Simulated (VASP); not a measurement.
A run of VASP 6.6.1:

The input INCAR:

```
ALGO = Normal
EDIFF = 1E-8
ENCUT = 520
GGA = PE
ISIF = 2
ISMEAR = -1
LASPH = True
LCHARG = False
LEFG = True
LREAL = False
LWAVE = False
NBANDS = 11
NELM = 80
PREC = Accurate
SIGMA = 0.05
```

File KPOINTS:

```
k-points
0
Gamma
  3 3 3
```

Contents of POSCAR:

```
Sr
1.0
   -2.4250000000      2.4250000000      2.4250000000
    2.4250000000     -2.4250000000      2.4250000000
    2.4250000000      2.4250000000     -2.4250000000
Sr
1
Direct
    0.0000000000      0.0000000000      0.0000000000
```

Potentials or basis: VASP PAW PBE potentials, release 64 (Sr_sv).

The run is started by

```console
$ cat potpaw_PBE.64/Sr_sv/POTCAR > POTCAR
$ mpirun -np 1 vasp_std > vasp.out
```

Hardware: 1 thread of Intel(R) Xeon(R) Platinum 8259CL CPU @ 2.50GHz (Skylake/Cascade Lake), on a shared host.

**Question.** How long does it take, and how much memory?

**Answer.** Run time: 4.9 s on 1 thread of Intel(R) Xeon(R) Platinum 8259CL CPU @ 2.50GHz (Skylake/Cascade Lake) (shared host), peak memory 0.17 GiB. Counts: scf iterations 15, k points 4.
